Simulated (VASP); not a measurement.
A run of VASP 6.6.1 is set up as follows.

INCAR

```
SYSTEM = Y2Si2F
PREC = Accurate ; ENCUT = 600
EDIFF = 1E-7 ; ISMEAR = 0
SIGMA = 0.1 ; LREAL = .FALSE.
LASPH = .TRUE. ; NELM = 80
ALGO = Normal ; ISIF = 3
LWAVE = .FALSE. ; LCHARG = .FALSE.
GGA = PE ; IBRION = 2
NSW = 90 ; EDIFFG = -0.04
```

The input KPOINTS:

```
regular mesh
0
G
  4 4 4
  0 0 0
```

File POSCAR:

```
Y2Si2F
1.0
    4.1656215300      0.0000000000      0.0000000000
    0.0000000000      4.1656215300      0.0000000000
    0.0000000000      0.0000000000      5.6505429600
Y Si F
2 2 1
Direct
    0.5000000000      0.5000000000      0.2399999900
    0.5000000000      0.5000000000      0.7600000100
    0.0000000000      0.5000000000      0.5000000000
    0.5000000000      0.0000000000      0.5000000000
    0.0000000000      0.0000000000      0.0000000000
```

Potentials or basis: VASP PAW PBE potentials, release 64 (Y_sv, Si, F).

The run is started by

```bash
$ cat potpaw_PBE.64/Y_sv/POTCAR potpaw_PBE.64/Si/POTCAR potpaw_PBE.64/F/POTCAR > POTCAR
$ mpirun -np 1 vasp_std > vasp.out
```

(1) What does it give for the relaxed cell?

(2) Estimate the relaxed volume.

(3) Predict the band gap on the k mesh.

(4) Estimate the space group after relaxing (to 0.1 Å).

Answers

(1) a = 3.664 Å, b = 3.664 Å, c = 7.632 Å, α = 90.00°, β = 90.00°, γ = 90.00°.

(2) 20.50 Å³/atom.

(3) zero (an odd number of electrons rules out a gap without spin polarisation).

(4) P4/mmm (No. 123).

Caveat: the k points lie up to 0.43 Å⁻¹ apart in the final cell, too coarse for converged energies and pressures of a metal; a cell axis changed by over 15 % at a fixed basis, so the end point is rough; an odd number of electrons without spin polarisation forces a metal; a magnetic or distorted state may lie lower.

Time and hardware: the PBE cell relaxation behind this (5 atoms in its input) needed 8.1 min of wall time on one MPI rank of AMD EPYC 7R13 (Zen 3). The host was shared with other jobs.
